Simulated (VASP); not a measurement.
# SiC in VASP: single point with PBE+D3(BJ)

Aim: the single point of SiC with PBE+D3(BJ).

Everything below comes from runs of VASP 6.6.1. Logs are shortened: lines on timing, memory, paths and dates and some standing lists are left out, and cuts for length are marked.

### Step 1. The cell of the first run

The cell holds a slab with vacuum, 8 atoms: a = 6.508 Å, b = 6.508 Å, c = 20.917 Å, α = 90.00°, β = 90.00°, γ = 120.00°.

### Step 2. Single point, PBE+D3(BJ)

INCAR reads:

```
  PREC = Accurate
  ENCUT = 520
  EDIFF = 1E-6
  ISMEAR = 0
  SIGMA = 0.04
  LREAL = False
  LASPH = True
  NELM = 120
  ALGO = Normal
  ISIF = 2
  LWAVE = False
  LCHARG = True
  LDIPOL = True
  IDIPOL = 3
  DIPOL = 0.5 0.5 0.627
  GGA = PE
  IVDW = 12
  LELF = True
  LVHAR = True
  LVACPOTAV = True
  NBANDS = 26
  GGA_COMPAT = False
  NELMDL = -8
```

KPOINTS reads:

```
Automatic mesh
0
Gamma
  6 6 1
```

POSCAR reads:

```
SiC
1.0
    6.1493320025      2.1301911470      0.0000000000
   -4.9194656494      4.2603821570      0.0000000000
    0.0000000000      0.0000000000     20.9167159500
Si C
4 4
Direct
    0.6666666667      0.3333333333      0.6236797861
    0.6621393757      0.8303667875      0.6227546975
    0.1682274119      0.3378606243      0.6227546975
    0.1696332125      0.8317725881      0.6227546975
    0.8352267414      0.1689126514      0.6285797834
    0.8310873486      0.6663140900      0.6285797834
    0.3336859100      0.1647732586      0.6285797834
    0.3333333333      0.6666666667      0.6360265559
```

Potentials or basis: VASP PAW PBE potentials, release 64 (Si, C).

The run is started by

```sh
$ cat potpaw_PBE.64/Si/POTCAR potpaw_PBE.64/C/POTCAR > POTCAR
$ mpirun -np 1 vasp_std > vasp.out
```

OUTCAR:

```text
PREC = Accurate
   ENCUT = 520
   EDIFF = 1E-6
   ISMEAR = 0
   LREAL = False
   LASPH = True
   NELM = 120
   ISIF = 2
   GGA = PE
   IVDW = 12
   NELMDL = -8
 IVDW          = 12

 ion  position               nearest neighbor table
   1  0.667  0.333  0.624-   5 1.88   6 1.88   7 1.88
   2  0.662  0.830  0.623-   8 1.87   6 1.88   5 1.91
   3  0.168  0.338  0.623-   8 1.87   5 1.88   7 1.91
   4  0.170  0.832  0.623-   8 1.87   7 1.88   6 1.91
   5  0.835  0.169  0.629-   1 1.88   3 1.88   2 1.91
   6  0.831  0.666  0.629-   1 1.88   2 1.88   4 1.91
   7  0.334  0.165  0.629-   1 1.88   4 1.88   3 1.91
   8  0.333  0.667  0.636-   4 1.87   3 1.87   2 1.87

  LATTYP: Found a hexagonal cell.
 ALAT       =     6.5078413011
 C/A-ratio  =     3.2140789829

  Lattice vectors:

 A1 = (   6.1493320025,   2.1301911470,   0.0000000000)
 A2 = (  -4.9194656494,   4.2603821570,   0.0000000000)
 A3 = (   0.0000000000,   0.0000000000,  20.9167159500)

Analysis of symmetry for initial positions (statically):
=====================================================================
 Subroutine PRICEL returns:
 Original cell was already a primitive cell.

 Routine SETGRP: Setting up the symmetry group for a
 hexagonal supercell.

 Subroutine GETGRP returns: Found  3 space group operations
 (whereof  3 operations were pure point group operations)
 out of a pool of 24 trial point group operations.

The static configuration has the point symmetry C_3 .

Analysis of symmetry for dynamics (positions and initial velocities):
=====================================================================
 Subroutine PRICEL returns:
 Original cell was already a primitive cell.

 Routine SETGRP: Setting up the symmetry group for a
 hexagonal supercell.

 Subroutine GETGRP returns: Found  3 space group operations
 (whereof  3 operations were pure point group operations)
 out of a pool of 24 trial point group operations.

The dynamic configuration has the point symmetry C_3 .

 Subroutine INISYM returns: Found  3 space group operations
 (whereof  3 operations are pure point group operations),
 and found     1 'primitive' translations

----------------------------------------------------------------------------------------

                                     Primitive cell

  volume of cell :     767.1814

  direct lattice vectors                    reciprocal lattice vectors
     6.149332002  2.130191147  0.000000000     0.116156634  0.134126130  0.000000000
    -4.919465649  4.260382157  0.000000000    -0.058078319  0.167657661  0.000000000
     0.000000000  0.000000000 20.916715950     0.000000000  0.000000000  0.047808652

  length of vectors
     6.507841301  6.507841301 20.916715950     0.177432191  0.177432191  0.047808652

  position of ions in fractional coordinates (direct lattice)
     0.666666667  0.333333333  0.623679786
     0.662139376  0.830366787  0.622754697
     0.168227412  0.337860624  0.622754697
     0.169633213  0.831772588  0.622754697
     0.835226741  0.168912651  0.628579783
     0.831087349  0.666314090  0.628579783
     0.333685910  0.164773259  0.628579783
     0.333333333  0.666666667  0.636026556

  ion indices of the primitive-cell ions
   primitive index   ion index
                 1           1
                 2           2
                 3           3
                 4           4
                 5           5
                 6           6
                 7           7
                 8           8

----------------------------------------------------------------------------------------

 KPOINTS: Automatic mesh

Automatic generation of k-mesh.
 Grid dimensions read from file:
 generate k-points for:    6    6    1

 Generating k-lattice:

  Cartesian coordinates                     Fractional coordinates (reciprocal lattice)
     0.019359439  0.022354355  0.000000000     0.166666667  0.000000000  0.000000000
    -0.009679720  0.027942943  0.000000000     0.000000000  0.166666667  0.000000000
     0.000000000  0.000000000  0.047808652     0.000000000  0.000000000  1.000000000

  Length of vectors
     0.029572032  0.029572032  0.047808652

  Shift w.r.t. Gamma in fractional coordinates (k-lattice)
     0.000000000  0.000000000  0.000000000

 Subroutine IBZKPT returns following result:
 ===========================================

 Found      8 irreducible k-points:

 Following reciprocal coordinates:
            Coordinates               Weight
  0.000000  0.000000  0.000000      1.000000
  0.166667  0.000000  0.000000      6.000000
  0.333333 -0.000000  0.000000      6.000000
  0.500000  0.000000  0.000000      3.000000
  0.166667  0.166667  0.000000      6.000000
  0.333333  0.166667  0.000000      6.000000
 -0.333333  0.500000  0.000000      6.000000
  0.333333  0.333333  0.000000      2.000000
   k-points           NKPTS =      8   k-points in BZ     NKDIM =      8   number of bands    NBANDS=     26
   number of dos      NEDOS =    301   number of ions     NIONS =      8
   total plane-waves  NPLWV = 368640
   dimension x,y,z NGX =    48 NGY =   48 NGZ =  160
   dimension x,y,z NGXF=    96 NGYF=   96 NGZF=  320
   ions per type =               4   4
   NGX,Y,Z   is equivalent  to a cutoff of  12.26, 12.26, 12.72 a.u.
   NGXF,Y,Z  is equivalent  to a cutoff of  24.52, 24.52, 25.43 a.u.
 SYSTEM =  unknown system
   PREC   = accura    normal or accurate (medium, high low for compatibility)
   ISTART =      0    job   : 0-new  1-cont  2-samecut
   ICHARG =      2    charge: 1-file 2-atom 10-const
   ISPIN  =      1    spin polarized calculation?
   LNONCOLLINEAR =      F non collinear calculations
   LSORBIT =      F    spin-orbit coupling
   LASPH  =      T    aspherical Exc in radial PAW
   ENCUT  =  520.0 eV  38.22 Ry    6.18 a.u.  12.10 12.10 38.89*2*pi/ulx,y,z
   NELM   =    120;   NELMIN=  2; NELMDL= -8     # of ELM steps
   EDIFF  = 0.1E-05   stopping-criterion for ELM
   LREAL  =      F    real-space projection
   EDIFFG = 0.1E-04   stopping-criterion for IOM
   NSW    =      0    number of steps for IOM
   IBRION =     -1    ionic relax: 0-MD 1-quasi-New 2-CG
   NFREE  =      0    steps in history (QN), initial steepest desc. (CG)
   ISIF   =      2    stress and relaxation
   ISYM   =      2    0-nonsym 1-usesym 2-fastsym
   POTIM  = 0.5000    time-step for ionic-motion
   TEBEG  =    0.0;   TEEND  =   0.0 temperature during run
   PSTRESS=    0.0 pullay stress
   NELECT =      32.0000    total number of electrons
   NUPDOWN=      -1.0000    fix difference up-down
   EMIN   =  10.00;   EMAX   =-10.00  energy-range for DOS
   EFERMI =   0.00;   METHOD = LEGACY
   ISMEAR =     0;   SIGMA  =   0.04  broadening in eV -4-tet -1-fermi 0-gaus
   EFERMI_NEDOS =   21; number of points for ismear=-14 and -15
   IALGO  =     38    algorithm
   IMIX   =      4    mixing-type and parameters
     AMIX     =   0.40;   BMIX     =  1.00
     AMIX_MAG =   1.60;   BMIX_MAG =  1.00
  volume/ion in A,a.u.               =      95.90       647.15
  Fermi-wavevector in a.u.,A,eV,Ry     =   0.567752  1.072896  4.385736  0.322343
  Thomas-Fermi vector in A             =   1.606694
   LORBIT       =      0    0 simple, 1 ext, 2 COOP (PROOUT), +10 PAW based schemes
   GGA     = PE    functional components
   LHFCALC =     F    Hartree Fock is set to
   AEXX    =    0.0000 exact exchange contribution
   IVDW    =    12    specifies the selected vdW correction
   LEPSILON=     F    determine dielectric tensor
   LRPA    =     F    only Hartree local field effects (RPA)
 non-spin polarized calculation
 Gauss-broadening in eV      SIGMA  =   0.04
  energy-cutoff  :      520.00
  volume of cell :      767.18
 maximum number of plane-waves:     20680
   NGX = 25   NGY = 25   NGZ = 77

 dipolmoment           0.000000      0.000000     -0.000009 electrons x Angstroem

 number of electron      31.9999999 magnetization

 dipolmoment           0.000000      0.000000      0.124784 electrons x Angstroem

 Free energy of the ion-electron system (eV)
  ---------------------------------------------------
  ext. energy  EPLUGINS =         0.00000000
  ---------------------------------------------------
  free energy    TOTEN  =       -54.77240094 eV

  energy without entropy =      -54.77240094  energy(sigma->0) =      -54.77240094

 E-fermi :  -3.3908     XC(G=0):  -2.0406

 val. band max:       -3.6255864503   @ k =   0.3333   0.3333   0.0000
 cond. band min:      -1.6620913434   @ k =   0.3333   0.3333   0.0000
 fundamental gap:      1.9634951069
 Fermi energy:        -3.3908312693

 k-point     1 :       0.0000    0.0000    0.0000
  band No.  band energies     occupation
      1     -16.7064      2.00000
      2     -14.2764      2.00000
      3     -14.0697      2.00000
      4     -14.0697      2.00000
      5     -11.2681      2.00000
      6     -11.2681      2.00000
[... 18 lines left out ...]
     25       1.4827      0.00000
     26       1.6976      0.00000

 k-point     2 :       0.1667    0.0000    0.0000
  band No.  band energies     occupation
      1     -16.6051      2.00000
      2     -14.5288      2.00000
      3     -14.2181      2.00000
      4     -14.1163      2.00000
      5     -11.0810      2.00000
      6     -11.0039      2.00000
[... 18 lines left out ...]
     25       1.6030      0.00000
     26       1.8465      0.00000

 k-point     3 :       0.3333   -0.0000    0.0000
  band No.  band energies     occupation
      1     -16.3061      2.00000
      2     -15.1801      2.00000
      3     -14.3189      2.00000
      4     -14.2007      2.00000
      5     -10.6416      2.00000
      6     -10.5491      2.00000
[... 18 lines left out ...]
     25       1.8498      0.00000
     26       2.0311      0.00000

 k-point     4 :       0.5000    0.0000    0.0000
  band No.  band energies     occupation
      1     -15.8845      2.00000
      2     -15.7480      2.00000
      3     -14.3581      2.00000
      4     -14.2394      2.00000
      5     -10.3561      2.00000
      6     -10.2542      2.00000
[... 18 lines left out ...]
     25       2.1066      0.00000
     26       2.1606      0.00000

 k-point     5 :       0.1667    0.1667    0.0000
  band No.  band energies     occupation
      1     -16.4048      2.00000
      2     -14.8356      2.00000
      3     -14.6966      2.00000
      4     -13.9215      2.00000
      5     -11.0481      2.00000
      6     -10.2071      2.00000
[... 18 lines left out ...]
     25       1.8115      0.00000
     26       2.0707      0.00000

 k-point     6 :       0.3333    0.1667    0.0000
  band No.  band energies     occupation
      1     -16.0168      2.00000
      2     -15.4396      2.00000
      3     -14.9028      2.00000
      4     -13.8049      2.00000
      5     -10.8303      2.00000
      6      -9.6317      2.00000
[... 18 lines left out ...]
     25       2.0963      0.00000
     26       2.2644      0.00000

 k-point     7 :      -0.3333    0.5000    0.0000
  band No.  band energies     occupation
      1     -16.0168      2.00000
      2     -15.4396      2.00000
      3     -14.9028      2.00000
      4     -13.8049      2.00000
      5     -10.8303      2.00000
      6      -9.6314      2.00000
[... 18 lines left out ...]
     25       2.0966      0.00000
     26       2.2482      0.00000

 k-point     8 :       0.3333    0.3333    0.0000
  band No.  band energies     occupation
      1     -15.6569      2.00000
      2     -15.4999      2.00000
      3     -15.4318      2.00000
      4     -13.6105      2.00000
      5     -10.8884      2.00000
      6      -8.8517      2.00000
[... 18 lines left out ...]
     25       2.0583      0.00000
     26       2.1009      0.00000

------------------------ aborting loop because EDIFF is reached ----------------------------------------

 Edisp (eV)   -0.95692

 E8    (eV) :    -0.3827

  FORCE on cell =-STRESS in cart. coord.  units (eV):
  Direction    XX          YY          ZZ          XY          YZ          ZX
  --------------------------------------------------------------------------------------
  -------------------------------------------------------------------------------------
  Total     -20.17067   -20.17067    -0.65868     0.00000     0.00000     0.00000
  in kB     -42.12431   -42.12431    -1.37558     0.00000     0.00000     0.00000
  external pressure =      -28.54 kB  Pullay stress =        0.00 kB

 VOLUME and BASIS-vectors are now :
 -----------------------------------------------------------------------------
  energy-cutoff  :      520.00
  volume of cell :      767.18
      direct lattice vectors                 reciprocal lattice vectors
     6.149332002  2.130191147  0.000000000     0.116156634  0.134126130  0.000000000
    -4.919465649  4.260382157  0.000000000    -0.058078319  0.167657661  0.000000000
     0.000000000  0.000000000 20.916715950     0.000000000  0.000000000  0.047808652

 POSITION                                       TOTAL-FORCE (eV/Angst)
 -----------------------------------------------------------------------------------
      2.45973      2.84025     13.04533        -0.000000     -0.000000      0.565202
     -0.01325      4.94816     13.02598         0.277432      0.683269      0.988011
     -0.62761      1.79777     13.02598         0.453013     -0.581897      0.988011
     -3.04875      3.90502     13.02598        -0.730444     -0.101372      0.988011
      4.30513      2.49883     13.14782         0.000175     -0.311506     -0.715763
      1.83272      4.60913     13.14782         0.269684      0.155905     -0.715763
      1.24135      1.41281     13.14782        -0.269860      0.155601     -0.715763
     -1.22987      3.55032     13.30359         0.000000     -0.000000     -1.381944
 -----------------------------------------------------------------------------------
    total drift:                                0.000000      0.000000      0.000246

  FREE ENERGIE OF THE ION-ELECTRON SYSTEM (eV)
  ---------------------------------------------------
  free  energy   TOTEN  =       -55.7293208991 eV

  energy  without entropy=      -55.7293208991  energy(sigma->0) =      -55.72932090

 vacuum level on the upper side and lower side of the slab         1.800         1.184
```

It took 6.5 min on 1 thread of AMD EPYC 7R43 (Zen 3), shared host; peak memory 0.72 GiB.

Results:

```
Free energy                : -55.7293 eV
Largest force              : 1.382 eV/Å
Band gap on the k mesh     : 1.96 eV
Dispersion energy per atom : -0.120 eV
```

Forces on the atoms (eV/Å):
```
Si   0.000  0.000  0.565
Si   0.277  0.683  0.988
Si   0.453 -0.582  0.988
Si  -0.730 -0.101  0.988
C    0.000 -0.312 -0.716
C    0.270  0.156 -0.716
C   -0.270  0.156 -0.716
C    0.000  0.000 -1.382
```
